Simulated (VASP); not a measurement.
Input of a VASP 6.6.1 run:

Contents of INCAR:

```
  PREC = Accurate
  ENCUT = 600
  EDIFF = 1E-7
  ISMEAR = 0
  SIGMA = 0.2
  LREAL = False
  LASPH = True
  NELM = 120
  ALGO = Normal
  ISIF = 3
  LWAVE = False
  LCHARG = False
  GGA = PE
  IBRION = 2
  NSW = 36
  EDIFFG = -0.08
  GGA_COMPAT = False
  NELMIN = 4
```

KPOINTS

```
regular mesh
0
Gamma
  4 4 2
```

File POSCAR:

```
MgCd3Se3
1.0
    4.1234812200      0.0000000000      0.0000000000
    0.0000000000      4.1234812200      0.0000000000
    0.0000000000      0.0000000000      9.5420705300
Mg Cd Se
1 3 3
Direct
    0.0000000000      0.0000000000      0.5000000000
    0.5000000000      0.5000000000      0.2777999900
    0.5000000000      0.5000000000      0.7222000100
    0.0000000000      0.0000000000      0.0000000000
    0.0000000000      0.0000000000      0.3353999900
    0.0000000000      0.0000000000      0.6646000100
    0.5000000000      0.5000000000      0.0000000000
```

Potentials or basis: VASP PAW PBE potentials, release 64 (Mg, Cd, Se).

Run with:

```console
$ cat potpaw_PBE.64/Mg/POTCAR potpaw_PBE.64/Cd/POTCAR potpaw_PBE.64/Se/POTCAR > POTCAR
$ mpirun -np 1 vasp_std > vasp.out
```

Q: What does it give for the space group after relaxing (to 0.1 Å)?

A: P4/mmm (No. 123).

Q: Predict the relaxed cell.

A: a = 4.065 Å, b = 4.065 Å, c = 10.758 Å, α = 90.00°, β = 90.00°, γ = 90.00°.

Final structure:
```
Mg Cd Se
1.0
     4.06467    0.00000    0.00000
     0.00000    4.06467    0.00000
     0.00000    0.00000   10.75766
Mg Cd Se
1 3 3
Cartesian
  0.0000 0.0000 5.3788
  2.0323 2.0323 3.0465
  2.0323 2.0323 7.7112
  0.0000 0.0000 0.0000
  0.0000 0.0000 2.8643
  0.0000 0.0000 7.8934
  2.0323 2.0323 0.0000
```

The PBE cell relaxation behind this (7 atoms in its input) took 39 min (wall time) on one MPI rank of Intel Xeon 8259CL. The host was shared with other jobs.
